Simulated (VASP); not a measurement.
# SbAs: single point with PBE+D3(BJ)

The system is SbAs, a slab with vacuum.

```
CELL_PARAMETERS angstrom
3.89200 0.00000 0.00000
-1.94600 3.37057 0.00000
0.00000 0.00000 28.00000
ATOMIC_POSITIONS crystal
As 0.33333 0.66667 0.51745
Sb 0.66667 0.33333 0.48255
```

```yaml
Program: VASP 6.6.1
Task: single point
Functional: PBE
Dispersion: D3(BJ)
Potentials_or_basis: VASP PAW PBE potentials, release 64 (As, Sb)
Cutoff: 400 eV
k_mesh: 9 × 9 × 1
Occupations: gaussian, width 0.02 eV
Spin: no spin polarisation
```

* Largest force: 4.524 eV/Å
* Band gap on the k mesh: zero (bands 5 and 6 overlap by 0.01 eV)
* Dispersion energy per atom: -0.223 eV

Forces in eV/Å, atoms in the order of the input:
```
As   0.000  0.000  4.524
Sb   0.000  0.000 -4.524
```

Levels at points of the mesh, in eV from the Fermi level:
```csv
k point,band 1,band 2,band 3,band 4,band 5,band 6,band 7,band 8,band 9,band 10
"(0.00, 0.00, 0.00)",-14.65,-6.27,-2.60,-2.60,-0.88,0.17,1.95,1.95,3.94,4.30
```

It took 37 s on 1 thread of Intel(R) Xeon(R) 6975P-C (Granite Rapids), with other jobs on the host, peak memory 0.39 GiB.

Caveat: spin-orbit coupling is left out, which moves the levels of the heavy elements.
